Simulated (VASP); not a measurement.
A run of VASP 6.6.1 is set up as follows.

Contents of INCAR:

```
  ALGO = Normal
  EDIFF = 1E-6
  ENCUT = 520
  GGA = PE
  ISIF = 2
  ISMEAR = 0
  LASPH = T
  LCHARG = T
  LELF = T
  LREAL = F
  LVHAR = T
  LWAVE = F
  NBANDS = 16
  NELM = 60
  PREC = Accurate
  SIGMA = 0.02
```

Contents of KPOINTS:

```
k-points
0
Gamma
  12 12 12
```

POSCAR

```
Mg2NCl
1.0
    1.6596678059      0.9582096545      6.0076557002
   -1.6596678059      0.9582096545      6.0076557002
    0.0000000000     -1.9164193090      6.0076557002
Mg N Cl
2 1 1
Direct
    0.2227882682      0.2227882682      0.2227882682
    0.7772117318      0.7772117318      0.7772117318
    0.5000000000      0.5000000000      0.5000000000
    0.0000000000      0.0000000000      0.0000000000
```

Potentials or basis: VASP PAW PBE potentials, release 64 (Mg, N, Cl).

Launch:

```console
$ cat potpaw_PBE.64/Mg/POTCAR potpaw_PBE.64/N/POTCAR potpaw_PBE.64/Cl/POTCAR > POTCAR
$ mpirun -np 1 vasp_std > vasp.out
```

Task: Predict the pressure.

Result: -0.4 GPa.

Task: Estimate the band gap on the k mesh.

Result: 2.20 eV.

Forces in eV/Å, atoms in the order of the input:
```
Mg   0.000  0.000 -0.053
Mg   0.000  0.000  0.053
N    0.000  0.000  0.000
Cl   0.000  0.000  0.000
```

A k mesh can miss the band edges.

Time and hardware: the PBE single point behind this (4 atoms in its input) took 7 min on one MPI rank of Intel Xeon 6975P-C. The host was shared, so the time is rough.
